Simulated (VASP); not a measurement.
The system is AlAs.

```
Al As
1.0
     0.00000    2.83893    2.83893
     2.83893    0.00000    2.83893
     2.83893    2.83893    0.00000
Al As
1 1
Direct
  0.00000 0.00000 0.00000
  0.25000 0.25000 0.25000
```

Base run:

```yaml
Program: VASP 6.6.1
Functional: HSE06
Potentials_or_basis: VASP PAW PBE potentials, release 64 (Al, As)
Cutoff: 400 eV
k_mesh: 6 × 6 × 6
Occupations: gaussian, width 0.01 eV
Spin: no spin polarisation
```

Its results: band gap on the k mesh 2.10 eV, indirect (least direct gap 2.85 eV); pressure -0.1 GPa.

Question: After a change of settings the same cell gave: band gap on the k mesh 1.33 eV, indirect (least direct gap 1.91 eV); pressure 0.2 GPa. Which change was it?
A. functional from HSE06 to PBE; cutoff from 400 eV to 500 eV; k mesh from 6 × 6 × 6 to 8 × 8 × 8
B. functional from HSE06 to PBEsol; cutoff from 400 eV to 500 eV
C. functional from HSE06 to r2SCAN; cutoff from 400 eV to 550 eV; k mesh from 6 × 6 × 6 to 4 × 4 × 4
D. functional from HSE06 to PBE; cutoff from 400 eV to 500 eV; k mesh from 6 × 6 × 6 to 12 × 12 × 12

Answer: B.

HSE06 gives the wider gap, since exact exchange removes part of the self-interaction.

Caveats: the PAW data sets were made with another functional, which shifts forces and pressure a little.

Wall-clock times with 2 atoms in the input: PBEsol single point, 4.8 s; PBE single point (3 runs), 6.3 to 14 s each; r2SCAN single point, 12 s; HSE06 single point (2 runs), 38 s to 3.7 min each. They ran on one MPI rank of Intel Xeon 6975P-C (Granite Rapids). Launch command: `mpirun -np 1 vasp_std > vasp.out`. This isn't a like-for-like benchmark. The hosts were shared with other jobs.
